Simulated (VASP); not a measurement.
The system is Ir.

```
Ir
1.0
     0.00000    1.91560    1.91560
     1.91560    0.00000    1.91560
     1.91560    1.91560    0.00000
Ir
1
Direct
  0.00000 0.00000 0.00000
```

```yaml
Program: VASP 6.6.1
Task: relaxation of cell and atoms
Functional: PBEsol
Dispersion: D3(BJ)
Potentials_or_basis: VASP PAW PBE potentials, release 64 (Ir)
Cutoff: 500 eV
k_mesh: 10 × 10 × 10
Occupations: methfessel-paxton, width 0.05 eV
Spin: no spin polarisation
```

At the start: pressure -7.6 GPa; volume 14.06 Å³/atom.

Where does the relaxation end?

Over 4 steps the energy falls by 6.4 meV/atom and the volume is 13.79 Å³/atom (-1.9 %); space group Fm-3m (No. 225, to 0.1 Å) before and after.

Step by step:
```tsv
step	energy change (eV)	largest force (eV/Å)	pressure (GPa)	volume (Å³)
1	0.0000	0.0000	-7.57	14.06
2	0.1139	0.0000	40.00	12.75
3	-0.0064	0.0000	-0.28	13.80
4	-0.0064	0.0000	-0.03	13.79
```

Final structure:
```
Ir
1.0
     0.00000    1.90352    1.90352
     1.90352    0.00000    1.90352
     1.90352    1.90352    0.00000
Ir
1
Direct
  0.00000 0.00000 0.00000
```

Caveat: the PAW data sets were made with another functional, which shifts forces and pressure a little.

Cost: the PBEsol+D3(BJ) cell relaxation behind this needed 36 s (wall time) on one MPI rank of Intel Xeon 8481C. Command: `mpirun -np 1 vasp_std > vasp.out`. The host was shared with other jobs, which can slow a run.
